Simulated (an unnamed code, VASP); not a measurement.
## Ba2SO: VASP beside the unnamed code

Contents of POSCAR:

```
Ba2SO
1.0
    2.0599436498      1.1893090207      6.8078563893
   -2.0599436498      1.1893090207      6.8078563893
    0.0000000000     -2.3786180415      6.8078563893
O S Ba
1 1 2
Direct
    1.0000000000      0.0000000000      0.0000000000
    0.5000000000      0.5000000000      0.5000000000
    0.2611685109      0.2611685109      0.2611685109
    0.7388314891      0.7388314891      0.7388314891
```

Contents of INCAR.step1:

```
ALGO     = Normal         # electronic algorithm
EDIFF    = 1E-4           # SCF threshold, eV
ENCUT    = 520            # plane-wave cutoff, eV
GGA      = PE             # functional
ISMEAR   = 0              # smearing method
LASPH    = T              # aspherical terms in the spheres
LCHARG   = F              # write CHGCAR
LREAL    = F              # projectors in reciprocal space
LWAVE    = T              # write WAVECAR
NBANDS   = 24             # bands
NELM     = 60             # most SCF steps
PREC     = Accurate       # precision mode
SIGMA    = 0.01           # smearing width, eV
```

INCAR.step2

```
ALGO     = Normal         # electronic algorithm
EDIFF    = 1E-6           # SCF threshold, eV
ENCUT    = 520            # plane-wave cutoff, eV
ISIF     = 2              # what is computed and relaxed
ISMEAR   = 0              # smearing method
ISTART   = 1            
LASPH    = T              # aspherical terms in the spheres
LCHARG   = F              # write CHGCAR
LMIXTAU  = T            
LREAL    = F              # projectors in reciprocal space
LWAVE    = F              # write WAVECAR
METAGGA  = R2SCAN         # meta-GGA
NBANDS   = 24             # bands
NELM     = 60             # most SCF steps
PREC     = Accurate       # precision mode
SIGMA    = 0.01           # smearing width, eV
```

Contents of KPOINTS:

```
k-points
0
Gamma
  6 6 6
```

Input for the unnamed code:

```yaml
crystal:
  lattice:
    - [2.0599436498, 1.1893090207, 6.8078563893]
    - [-2.0599436498, 1.1893090207, 6.8078563893]
    - [0.0, -2.3786180415, 6.8078563893]
  atoms:
    - { symbol: O, position: [1.0, 0.0, 0.0] }
    - { symbol: S, position: [0.5, 0.5, 0.5] }
    - { symbol: Ba, position: [0.2611685109, 0.2611685109, 0.2611685109] }
    - { symbol: Ba, position: [0.7388314891, 0.7388314891, 0.7388314891] }
kpoints:
  mp_grid: { grid: [6, 6, 6] }
hamiltonian:
  xc: r2scan
scf:
  occupations: { method: fixed }
  n_extra_bands: 5
output:
  forces: true
  stress: true
  eigenvalues: true
```

Alike in both runs: task single point; functional r2SCAN; k mesh 6 × 6 × 6; no spin polarisation.

|  | VASP | unnamed code |
| --- | --- | --- |
| version | VASP 6.6.1 | unnamed code |
| potentials or method | VASP PAW PBE potentials, release 64 (O, S, Ba_sv) | plane waves, PAW |
| plane-wave cutoff (eV) | 520 | 500 |
| occupations | gaussian, width 0.01 eV | fixed |
| valence electrons in the cell | 32 | 32 |

```tsv
	VASP	unnamed code	unnamed code less VASP
gap on the k mesh at the Fermi level (eV)	2.23	2.36	+0.127
pressure (GPa)	5.3	4.0	-1.27
traceless stress, the component that is largest in VASP (GPa)	0.11	0.11	-0.002
rms of the force components (eV/Å)	0.049	0.065	+0.0163
```

VASP's potentials were made for PBE, not for r2SCAN. Atom by atom the forces differ by 0.016 eV/Å (rms over components).

Spin-orbit coupling is off throughout.

How long it took:

- unnamed code: 7.3 s of wall time on 2 threads of an Arm Neoverse V1, started by `dft run input.yaml --threads 2 --pin off --max-ram 2764MiB --backend cpu --events-out ev --progress --plain --runs-dir out`.

Each time is that of a single run on a shared host, so it is rough. A run may also have computed things that aren't shown. The unnamed code was a development build.
